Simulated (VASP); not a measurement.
Set up this calculation in VASP 6.6.1, as the native input.

```yaml
Task: single point
Functional: r2SCAN
Potentials_or_basis: VASP PAW PBE potentials, release 64 (Al, Cu)
Cutoff: 520 eV
k_mesh: 16 × 16 × 16
Occupations: gaussian, width 0.15 eV
Spin: no spin polarisation
Dipole_correction: no
Further_INCAR_settings: ALGO = Normal; EDIFF = 1e-06; NBANDS = 16
```

Al2Cu:

```
CELL_PARAMETERS angstrom
-2.08818 2.08818 2.78098
2.08818 -2.08818 2.78098
2.08818 2.08818 -2.78098
ATOMIC_POSITIONS crystal
Al 0.75000 0.25000 0.50000
Al 0.25000 0.75000 0.50000
Cu 0.50000 0.50000 0.00000
```

This cell differs from its parent crystal: strain +0.030 along x and y, -0.030 along z.

One way to write it, as run:

POSCAR

```
Al2Cu
1.0
   -2.0881782423      2.0881782423      2.7809778880
    2.0881782423     -2.0881782423      2.7809778880
    2.0881782423      2.0881782423     -2.7809778880
Al Cu
2 1
Direct
    0.7500000000      0.2500000000      0.5000000000
    0.2500000000      0.7500000000      0.5000000000
    0.5000000000      0.5000000000      0.0000000000
```

INCAR.step1

```
SYSTEM = Al2Cu
ALGO = Normal ; EDIFF = 1E-4
ENCUT = 520 ; GGA = PE
ISMEAR = 0 ; LASPH = .TRUE.
LCHARG = .FALSE. ; LREAL = .FALSE.
LWAVE = .TRUE. ; NBANDS = 16
NELM = 60 ; PREC = Accurate
SIGMA = 0.15
```

INCAR.step2

```
SYSTEM = Al2Cu
ALGO = Normal ; EDIFF = 1E-6
ENCUT = 520 ; ISIF = 2
ISMEAR = 0 ; ISTART = 1
LASPH = .TRUE. ; LCHARG = .FALSE.
LMIXTAU = .TRUE. ; LREAL = .FALSE.
LWAVE = .FALSE. ; METAGGA = R2SCAN
NBANDS = 16 ; NELM = 60
PREC = Accurate ; SIGMA = 0.15
```

KPOINTS

```
k-points
0
G
  16 16 16
  0 0 0
```

Potentials or basis: VASP PAW PBE potentials, release 64 (Al, Cu).

Command:

```console
$ cat potpaw_PBE.64/Al/POTCAR potpaw_PBE.64/Cu/POTCAR > POTCAR
$ cp INCAR.step1 INCAR
$ mpirun -np 1 vasp_std > vasp.out
$ cp INCAR.step2 INCAR
$ mpirun -np 1 vasp_std > vasp.out
```

Results of the run:

| Property | Result |
| --- | --- |
| Pressure | -2.7 GPa |
| Band gap on the k mesh | zero (an odd number of electrons rules out a gap without spin polarisation) |

Caveat: the cell differs from its parent crystal (strain +0.030 along x and y, -0.030 along z); the stress differs along the axes, from -5 to 2 GPa; the PAW data sets were made with another functional, which shifts forces and pressure a little.

It took 17 min on 1 thread of Intel(R) Xeon(R) 6975P-C (Granite Rapids), with other jobs on the host, peak memory 0.37 GiB.
